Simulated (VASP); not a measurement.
A run of VASP 6.6.1:

File INCAR:

```
SYSTEM = IrPt3
  PREC = Accurate
  ENCUT = 500
  EDIFF = 1E-6
  ISMEAR = 0
  SIGMA = 0.1
  LREAL = .FALSE.
  LASPH = .TRUE.
  NELM = 120
  ALGO = Normal
  ISIF = 2
  LWAVE = .FALSE.
  LCHARG = .FALSE.
  GGA = CA
  NBANDS = 28
  GGA_COMPAT = .FALSE.
```

File KPOINTS:

```
regular mesh
0
G
  5 5 5
  0 0 0
```

POSCAR

```
IrPt3
1.0
    4.7651710912      0.0000000000      0.0000000000
    0.0000000000      4.7651710912      0.0000000000
    0.0000000000      0.0000000000      4.7651710912
Ir Pt
1 3
Direct
    0.0000000000      0.0000000000      0.0000000000
    0.5000000000      0.0000000000      0.0000000000
    0.0000000000      0.0000000000      0.5000000000
    0.0000000000      0.5000000000      0.0000000000
```

Potentials or basis: VASP PAW LDA potentials, release 64 (Ir, Pt).

Command:

```sh
$ cat potpaw_LDA.64/Ir/POTCAR potpaw_LDA.64/Pt/POTCAR > POTCAR
$ mpirun -np 1 vasp_std > vasp.out
```

Hardware: 1 thread of Intel Xeon 8481C, with other jobs on the host.

**Question.** How long does it take, and how much memory?

**Answer.** It took 27 s on 1 thread of Intel Xeon 8481C (shared host), peak memory 0.18 GiB. Counts: scf iterations 12, k points 10.
